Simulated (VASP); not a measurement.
# MgPtC4N4 (P-43m) in VASP: single point with PBE

Aim: the single point of MgPtC4N4 with PBE.

Program: VASP 6.6.1. These are calculated values, not measurements. Logs are shortened: lines on timing, memory, paths and dates and some standing lists are left out, and cuts for length are marked.

### Step 1. The cell of the first run

It takes space group P-43m (No. 215, cubic). The conventional cell has a = 5.955 Å, b = 5.955 Å, c = 5.955 Å, α = 90.00°, β = 90.00°, γ = 90.00°. Mg (site symmetry -43m) has 4 C at 1.98 Å within 2.6 Å. Within 2.7 Å of Pt (site symmetry -43m) lie 4 N at 2.01 Å. Within 1.6 Å of C (site symmetry 3m) lie 1 N at 1.17 Å. Within 1.6 Å of N (site symmetry 3m) lie 1 C at 1.17 Å.

### Step 2. Single point, PBE

The input, INCAR:

```
SYSTEM = MgPtC4N4
PREC = Accurate
ENCUT = 600
EDIFF = 1E-6
ISMEAR = 0
SIGMA = 0.1
LREAL = .FALSE.
LASPH = .TRUE.
NELM = 120
ALGO = Normal
ISIF = 2
LWAVE = .FALSE.
LCHARG = .FALSE.
GGA = PE
NBANDS = 35
GGA_COMPAT = .FALSE.
```

The input, KPOINTS:

```
Automatic mesh
0
G
  4 4 4
  0 0 0
```

The input, POSCAR:

```
MgPtC4N4
1.0
    5.9553680300      0.0000000000      0.0000000000
    0.0000000000      5.9553680300      0.0000000000
    0.0000000000      0.0000000000      5.9553680300
Mg Pt C N
1 1 4 4
Direct
    0.0000000000      0.0000000000      0.0000000000
    0.5000000000      0.5000000000      0.5000000000
    0.1919534700      0.1919534700      0.1919534700
    0.1919534700      0.8080465300      0.8080465300
    0.8080465300      0.1919534700      0.8080465300
    0.8080465300      0.8080465300      0.1919534700
    0.3053805100      0.3053805100      0.3053805100
    0.3053805100      0.6946194900      0.6946194900
    0.6946194900      0.3053805100      0.6946194900
    0.6946194900      0.6946194900      0.3053805100
```

Potentials or basis: VASP PAW PBE potentials, release 64 (Mg, Pt, C, N).

Command:

```console
> cat potpaw_PBE.64/Mg/POTCAR potpaw_PBE.64/Pt/POTCAR potpaw_PBE.64/C/POTCAR potpaw_PBE.64/N/POTCAR > POTCAR
> mpirun -np 1 vasp_std > vasp.out
```

OUTCAR:

```text
SYSTEM = MgPtC4N4
   PREC = Accurate
   ENCUT = 600
   EDIFF = 1E-6
   ISMEAR = 0
   LREAL = .FALSE.
   LASPH = .TRUE.
   NELM = 120
   ISIF = 2
   GGA = PE

 ion  position               nearest neighbor table
   1  0.000  0.000  0.000-   3 1.98   4 1.98   5 1.98   6 1.98
   2  0.500  0.500  0.500-   7 2.01   8 2.01   9 2.01  10 2.01
   3  0.192  0.192  0.192-   7 1.17   1 1.98
   4  0.192  0.808  0.808-   8 1.17   1 1.98
   5  0.808  0.192  0.808-   9 1.17   1 1.98
   6  0.808  0.808  0.192-  10 1.17   1 1.98
   7  0.305  0.305  0.305-   3 1.17   2 2.01
   8  0.305  0.695  0.695-   4 1.17   2 2.01
   9  0.695  0.305  0.695-   5 1.17   2 2.01
  10  0.695  0.695  0.305-   6 1.17   2 2.01

  LATTYP: Found a simple cubic cell.
 ALAT       =     5.9553680300

  Lattice vectors:

 A1 = (   5.9553680300,   0.0000000000,   0.0000000000)
 A2 = (   0.0000000000,   5.9553680300,   0.0000000000)
 A3 = (   0.0000000000,   0.0000000000,   5.9553680300)

Analysis of symmetry for initial positions (statically):
=====================================================================
 Subroutine PRICEL returns:
 Original cell was already a primitive cell.

 Routine SETGRP: Setting up the symmetry group for a
 simple cubic supercell.

 Subroutine GETGRP returns: Found 24 space group operations
 (whereof 24 operations were pure point group operations)
 out of a pool of 48 trial point group operations.

The static configuration has the point symmetry T_d .

Analysis of symmetry for dynamics (positions and initial velocities):
=====================================================================
 Subroutine PRICEL returns:
 Original cell was already a primitive cell.

 Routine SETGRP: Setting up the symmetry group for a
 simple cubic supercell.

 Subroutine GETGRP returns: Found 24 space group operations
 (whereof 24 operations were pure point group operations)
 out of a pool of 48 trial point group operations.

The dynamic configuration has the point symmetry T_d .

 Subroutine INISYM returns: Found 24 space group operations
 (whereof 24 operations are pure point group operations),
 and found     1 'primitive' translations

----------------------------------------------------------------------------------------

                                     Primitive cell

  volume of cell :     211.2155

  direct lattice vectors                    reciprocal lattice vectors
     5.955368030  0.000000000  0.000000000     0.167915735  0.000000000  0.000000000
     0.000000000  5.955368030  0.000000000     0.000000000  0.167915735  0.000000000
     0.000000000  0.000000000  5.955368030     0.000000000  0.000000000  0.167915735

  length of vectors
     5.955368030  5.955368030  5.955368030     0.167915735  0.167915735  0.167915735

  position of ions in fractional coordinates (direct lattice)
     0.000000000  0.000000000  0.000000000
     0.500000000  0.500000000  0.500000000
     0.191953470  0.191953470  0.191953470
     0.191953470  0.808046530  0.808046530
     0.808046530  0.191953470  0.808046530
     0.808046530  0.808046530  0.191953470
     0.305380510  0.305380510  0.305380510
     0.305380510  0.694619490  0.694619490
     0.694619490  0.305380510  0.694619490
     0.694619490  0.694619490  0.305380510

  ion indices of the primitive-cell ions
   primitive index   ion index
                 1           1
                 2           2
                 3           3
                 4           4
                 5           5
                 6           6
                 7           7
                 8           8
                 9           9
                10          10

----------------------------------------------------------------------------------------

 KPOINTS: Automatic mesh

Automatic generation of k-mesh.
 Grid dimensions read from file:
 generate k-points for:    4    4    4

 Generating k-lattice:

  Cartesian coordinates                     Fractional coordinates (reciprocal lattice)
     0.041978934  0.000000000  0.000000000     0.250000000  0.000000000  0.000000000
     0.000000000  0.041978934  0.000000000     0.000000000  0.250000000  0.000000000
     0.000000000  0.000000000  0.041978934     0.000000000  0.000000000  0.250000000

  Length of vectors
     0.041978934  0.041978934  0.041978934

  Shift w.r.t. Gamma in fractional coordinates (k-lattice)
     0.000000000  0.000000000  0.000000000

 Subroutine IBZKPT returns following result:
 ===========================================

 Found     10 irreducible k-points:

 Following reciprocal coordinates:
            Coordinates               Weight
  0.000000  0.000000  0.000000      1.000000
  0.250000  0.000000  0.000000      6.000000
  0.500000  0.000000  0.000000      3.000000
  0.250000  0.250000  0.000000     12.000000
  0.500000  0.250000  0.000000     12.000000
  0.500000  0.500000  0.000000      3.000000
  0.250000  0.250000  0.250000      8.000000
  0.500000  0.250000  0.250000     12.000000
  0.500000  0.500000  0.250000      6.000000
  0.500000  0.500000  0.500000      1.000000
   k-points           NKPTS =     10   k-points in BZ     NKDIM =     10   number of bands    NBANDS=     35
   number of dos      NEDOS =    301   number of ions     NIONS =     10
   total plane-waves  NPLWV = 110592
   dimension x,y,z NGX =    48 NGY =   48 NGZ =   48
   dimension x,y,z NGXF=    96 NGYF=   96 NGZF=   96
   ions per type =               1   1   4   4
   NGX,Y,Z   is equivalent  to a cutoff of  13.40, 13.40, 13.40 a.u.
   NGXF,Y,Z  is equivalent  to a cutoff of  26.80, 26.80, 26.80 a.u.
 SYSTEM =  MgPtC4N4
   PREC   = accura    normal or accurate (medium, high low for compatibility)
   ISTART =      0    job   : 0-new  1-cont  2-samecut
   ICHARG =      2    charge: 1-file 2-atom 10-const
   ISPIN  =      1    spin polarized calculation?
   LNONCOLLINEAR =      F non collinear calculations
   LSORBIT =      F    spin-orbit coupling
   LASPH  =      T    aspherical Exc in radial PAW
   ENCUT  =  600.0 eV  44.10 Ry    6.64 a.u.  11.89 11.89 11.89*2*pi/ulx,y,z
   NELM   =    120;   NELMIN=  2; NELMDL= -5     # of ELM steps
   EDIFF  = 0.1E-05   stopping-criterion for ELM
   LREAL  =      F    real-space projection
   EDIFFG = 0.1E-04   stopping-criterion for IOM
   NSW    =      0    number of steps for IOM
   IBRION =     -1    ionic relax: 0-MD 1-quasi-New 2-CG
   NFREE  =      0    steps in history (QN), initial steepest desc. (CG)
   ISIF   =      2    stress and relaxation
   ISYM   =      2    0-nonsym 1-usesym 2-fastsym
   POTIM  = 0.5000    time-step for ionic-motion
   TEBEG  =    0.0;   TEEND  =   0.0 temperature during run
   PSTRESS=    0.0 pullay stress
   NELECT =      48.0000    total number of electrons
   NUPDOWN=      -1.0000    fix difference up-down
   EMIN   =  10.00;   EMAX   =-10.00  energy-range for DOS
   EFERMI =   0.00;   METHOD = LEGACY
   ISMEAR =     0;   SIGMA  =   0.10  broadening in eV -4-tet -1-fermi 0-gaus
   EFERMI_NEDOS =   21; number of points for ismear=-14 and -15
   IALGO  =     38    algorithm
   IMIX   =      4    mixing-type and parameters
     AMIX     =   0.40;   BMIX     =  1.00
     AMIX_MAG =   1.60;   BMIX_MAG =  1.00
  volume/ion in A,a.u.               =      21.12       142.54
  Fermi-wavevector in a.u.,A,eV,Ry     =   0.999033  1.887899 13.579534  0.998068
  Thomas-Fermi vector in A             =   2.131297
   LORBIT       =      0    0 simple, 1 ext, 2 COOP (PROOUT), +10 PAW based schemes
   GGA     = PE    functional components
   LHFCALC =     F    Hartree Fock is set to
   AEXX    =    0.0000 exact exchange contribution
   IVDW    =     0    specifies the selected vdW correction
   LEPSILON=     F    determine dielectric tensor
   LRPA    =     F    only Hartree local field effects (RPA)
 non-spin polarized calculation
 Gauss-broadening in eV      SIGMA  =   0.10
  energy-cutoff  :      600.00
  volume of cell :      211.22
 maximum number of plane-waves:      7088
 NGX is ok and might be reduce to    48

 number of electron      47.9999996 magnetization

 Free energy of the ion-electron system (eV)
  ---------------------------------------------------
  ext. energy  EPLUGINS =         0.00000000
  ---------------------------------------------------
  free energy    TOTEN  =       -70.78431498 eV

  energy without entropy =      -70.66386548  energy(sigma->0) =      -70.72409023

 E-fermi :  -1.2094     XC(G=0):  -7.0555

 val. band max:       -1.2104222977   @ k =   0.5000   0.2500   0.0000
 cond. band min:      -1.1615980919   @ k =   0.5000   0.0000   0.0000
 fundamental gap:      0.0488242058
 Fermi energy:        -1.2093824247

 k-point     1 :       0.0000    0.0000    0.0000
  band No.  band energies     occupation
      1     -18.7202      2.00000
      2     -18.5911      2.00000
      3     -18.5911      2.00000
      4     -18.5911      2.00000
      5      -9.6574      2.00000
      6      -8.9488      2.00000
[... 27 lines left out ...]
     34       4.4839      0.00000
     35       6.5323      0.00000

 k-point     2 :       0.2500    0.0000    0.0000
  band No.  band energies     occupation
      1     -18.7070      2.00000
      2     -18.6042      2.00000
      3     -18.5910      2.00000
      4     -18.5910      2.00000
      5      -9.6029      2.00000
      6      -9.0343      2.00000
[... 27 lines left out ...]
     34       4.6866      0.00000
     35       6.2888      0.00000
[... 264 lines left out ...]
     34       5.2708      0.00000
     35       6.4791      0.00000

 k-point    10 :       0.5000    0.5000    0.5000
  band No.  band energies     occupation
      1     -18.6745      2.00000
      2     -18.6052      2.00000
      3     -18.6052      2.00000
      4     -18.6052      2.00000
      5      -9.7015      2.00000
      6      -8.9411      2.00000
[... 27 lines left out ...]
     34       5.2760      0.00000
     35       6.4977      0.00000

------------------------ aborting loop because EDIFF is reached ----------------------------------------

  FORCE on cell =-STRESS in cart. coord.  units (eV):
  Direction    XX          YY          ZZ          XY          YZ          ZX
  --------------------------------------------------------------------------------------
  -------------------------------------------------------------------------------------
  Total        8.0613106      8.0613106      8.0613106      0.0000000      0.0000000     -0.0000000
  in kB       61.1491494     61.1491494     61.1491494      0.0000000      0.0000000     -0.0000000
  external PRESSURE =      61.1491494 kB  Pullay stress =       0.0000000 kB

 VOLUME and BASIS-vectors are now :
 -----------------------------------------------------------------------------
  energy-cutoff  :      600.00
  volume of cell :      211.22
      direct lattice vectors                 reciprocal lattice vectors
     5.955368030  0.000000000  0.000000000     0.167915735  0.000000000  0.000000000
     0.000000000  5.955368030  0.000000000     0.000000000  0.167915735  0.000000000
     0.000000000  0.000000000  5.955368030     0.000000000  0.000000000  0.167915735

 POSITION                                       TOTAL-FORCE (eV/Angst)
 -----------------------------------------------------------------------------------
      0.00000      0.00000      0.00000        -0.000000      0.000000     -0.000000
      2.97768      2.97768      2.97768        -0.000000      0.000000     -0.000000
      1.14315      1.14315      1.14315         0.931730      0.931730      0.931730
      1.14315      4.81221      4.81221         0.931730     -0.931730     -0.931730
      4.81221      1.14315      4.81221        -0.931730      0.931730     -0.931730
      4.81221      4.81221      1.14315        -0.931730     -0.931730      0.931730
      1.81865      1.81865      1.81865         0.020757      0.020757      0.020757
      1.81865      4.13671      4.13671         0.020757     -0.020757     -0.020757
      4.13671      1.81865      4.13671        -0.020757      0.020757     -0.020757
      4.13671      4.13671      1.81865        -0.020757     -0.020757      0.020757
 -----------------------------------------------------------------------------------
    total drift:                               -0.000000     -0.000000     -0.000000

  FREE ENERGIE OF THE ION-ELECTRON SYSTEM (eV)
  ---------------------------------------------------
  free  energy   TOTEN  =       -70.7843149765 eV

  energy  without entropy=      -70.6638654850  energy(sigma->0) =      -70.72409023
```

Wall time 1.7 min (1 thread of Intel Xeon 8481C, shared host); peak memory 0.38 GiB.

What came out:

```
Free energy            : -70.7843 eV
Pressure               : 6.1 GPa
Largest force          : 1.614 eV/Å
Band gap on the k mesh : zero (bands 24 and 25 overlap by 0.31 eV)
```

Forces in eV/Å, atoms in the order of the input:
```
Mg   0.000  0.000  0.000
Pt   0.000  0.000  0.000
C    0.932  0.932  0.932
C    0.932 -0.932 -0.932
C   -0.932  0.932 -0.932
C   -0.932 -0.932  0.932
N    0.021  0.021  0.021
N    0.021 -0.021 -0.021
N   -0.021  0.021 -0.021
N   -0.021 -0.021  0.021
```

Caveat: the cell stands under pressure; spin-orbit coupling is left out, which moves the levels of the heavy elements; forces of over 1 eV/Å act on the atoms, so gaps and moduli don't describe the material at rest.

The gap in the log of VASP goes by the Fermi energy; the results here count the filled bands.